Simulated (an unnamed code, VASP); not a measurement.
## BN in VASP and in the unnamed code

```
B N
1.0
     2.39703    0.00000    0.00000
    -1.19851    2.15498    0.00000
     0.00000    0.00000    6.01917
B N
2 2
Direct
  0.32855 0.65709 0.25000
  0.67145 0.34291 0.75000
  0.34122 0.68244 0.75000
  0.65878 0.31756 0.25000
```

Change from the starting cell: normal strain along x -0.0367, normal strain along z -0.0733.

Alike in both runs: functional LDA; k mesh 12 × 12 × 4; occupations gaussian, width 0.05 eV; no spin polarisation.

The unnamed code relaxed the structure, and its values are those at the end. VASP's run is a single point on that final structure, the one shown.

```csv
,VASP,unnamed code
version,VASP 6.6.1,unnamed code
potentials or method,"VASP PAW LDA potentials, release 64 (B, N), cutoff 520 eV","scalar-relativistic, plane waves, PAW"
valence electrons in the cell,16,16
```

VASP gave:

```
gap on the k mesh at the Fermi level (eV) : 3.82
least direct gap on the mesh (eV)         : 4.27
pressure (GPa)                            : 18.7
```

Problem. Estimate the unnamed code's values.

Solution. gap on the k mesh at the Fermi level (eV): 3.84; least direct gap on the mesh (eV): 4.29; pressure (GPa): 18.0.

LDA's correlation is that of Perdew and Zunger in VASP and of Perdew and Wang (1992) in the unnamed code. The unnamed code's warnings: stress scf threshold loose.

Time and hardware:

|  | VASP | unnamed code |
| --- | --- | --- |
| wall time | not given | 8.7 s |
| run on | 1 core | 1 thread |
| processor | AMD EPYC 9R45 (Zen 5) | Intel Xeon 6975P-C (Granite Rapids) |
| launch command | `mpirun -np 1 vasp_std > vasp.out` | `dft run input.yaml --threads 1 --pin off --max-ram 2048MiB --backend cpu --events-out ev --progress --plain --runs-dir out` |

Each run was timed once on a shared host, so it is rough. The unnamed code's time covers its whole relaxation, of 5 steps. The unnamed code was a development build. These times show the scale of the cost.
